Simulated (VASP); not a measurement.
Hf7N, 8 atoms in the cell. The structure is cubic, space group P-43m (No. 215). The conventional cell has a = 6.112 Å, b = 6.112 Å, c = 6.112 Å, α = 90.00°, β = 90.00°, γ = 90.00°. Within 2.7 Å of Hf (site symmetry 3m) lie 1 N at 2.01 Å. Hf (site symmetry -42m) has 4 Hf at 2.92 Å within 3.8 Å. Within 2.7 Å of N (site symmetry -43m) lie 4 Hf at 2.01 Å. The cell was generated, and may not be a known phase.

```yaml
Program: VASP 6.6.1
Task: single point
Functional: PBE
Potentials_or_basis: VASP PAW PBE potentials, release 64 (Hf_pv, N)
Cutoff: 600 eV
k_mesh: 3 × 3 × 3
Occupations: gaussian, width 0.2 eV
Spin: no spin polarisation
Dipole_correction: no
Further_INCAR_settings: ALGO = Normal; EDIFF = 1e-06; NBANDS = 48
```

Potentials or basis: VASP PAW PBE potentials, release 64 (Hf_pv, N).

Launch:

```sh
$ cat potpaw_PBE.64/Hf_pv/POTCAR potpaw_PBE.64/N/POTCAR > POTCAR
$ mpirun -np 1 vasp_std > vasp.out
```

Hardware: 1 thread of Intel Xeon 8481C (shared host).

Problem. How long does it take, and how much memory?

Solution. Run time: 80 s on 1 thread of Intel Xeon 8481C, on a shared host, peak memory 0.35 GiB. Counts: scf iterations 15, k points 4.
